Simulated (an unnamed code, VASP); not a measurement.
# Two plane-wave programs on Cs

```
Cs
1.0
    -2.88408    2.88408    2.88408
     2.88408   -2.88408    2.88408
     2.88408    2.88408   -2.88408
Cs
1
Cartesian
  0.0000 0.0000 0.0000
```

Alike in both runs: task single point; functional LDA; k mesh 8 × 8 × 8; occupations gaussian, width 0.6 eV; no spin polarisation.

|  | VASP | unnamed code |
| --- | --- | --- |
| version | VASP 6.6.1 | unnamed code |
| potentials or method | VASP PAW LDA potentials, release 64 (Cs_sv), cutoff 520 eV | plane waves (420 eV) with PAW, scalar-relativistic |
| valence electrons in the cell | 9 | 9 |

|  | VASP | unnamed code | unnamed code less VASP |
| --- | --- | --- | --- |
| pressure (GPa) | 0.0 | 0.0 | +0.01 |

LDA's correlation is that of Perdew and Zunger in VASP and of Perdew and Wang (1992) in the unnamed code.

Spin-orbit coupling is off throughout.

Time and hardware:

- unnamed code: 0.76 s of wall time on 2 threads of an Arm Neoverse V2, started by `dft run input.yaml --threads 2 --pin off --max-ram 5120MiB --backend cpu --events-out ev --progress --plain --runs-dir out`.

Each time is that of a single run on a host shared with other jobs, which can slow it. A time includes anything else that the run computed. The unnamed code was a development build.
